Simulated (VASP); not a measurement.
A run of VASP 6.6.1 is set up as follows.

INCAR

```
PREC = Accurate
ENCUT = 400
EDIFF = 1E-6
ISMEAR = 0
SIGMA = 0.04
LREAL = F
LASPH = T
NELM = 120
ALGO = Normal
ISIF = 2
LWAVE = F
LCHARG = T
LDIPOL = T
IDIPOL = 3
DIPOL = 0.5 0.5 0.379
GGA = CA
LELF = T
LVHAR = T
LVACPOTAV = T
NBANDS = 20
GGA_COMPAT = F
NELMDL = -8
```

KPOINTS

```
Automatic mesh
0
Gamma
  12 12 1
```

File POSCAR:

```
SnS2
1.0
    3.6115443769      0.0000000000      0.0000000000
   -1.8057721885      3.1276891773      0.0000000000
    0.0000000000      0.0000000000     23.8600000000
S Sn
2 1
Direct
    0.3333333333      0.6666666667      0.3172031410
    0.6666666667      0.3333333333      0.4405411559
    0.0000000000      0.0000000000      0.3787662784
```

Potentials or basis: VASP PAW LDA potentials, release 64 (S, Sn_d).

Run with:

```sh
$ cat potpaw_LDA.64/S/POTCAR potpaw_LDA.64/Sn_d/POTCAR > POTCAR
$ mpirun -np 1 vasp_std > vasp.out
```

Question: What does it give for the largest force?

Answer: 0.050 eV/Å.

Question: Predict the band gap on the k mesh.

Answer: 1.48 eV (least direct gap 1.76 eV).

Forces in eV/Å, atoms in the order of the input:
```
S    0.000  0.000 -0.010
S    0.000  0.000 -0.040
Sn   0.000  0.000  0.050
```

Caveat: spin-orbit coupling is left out, which moves the levels of the heavy elements.

Time and hardware: the LDA single point behind this (3 atoms in its input) needed 82 s (wall time) on one MPI rank of Intel Xeon 8481C. The host was shared with other jobs, which can slow a run.
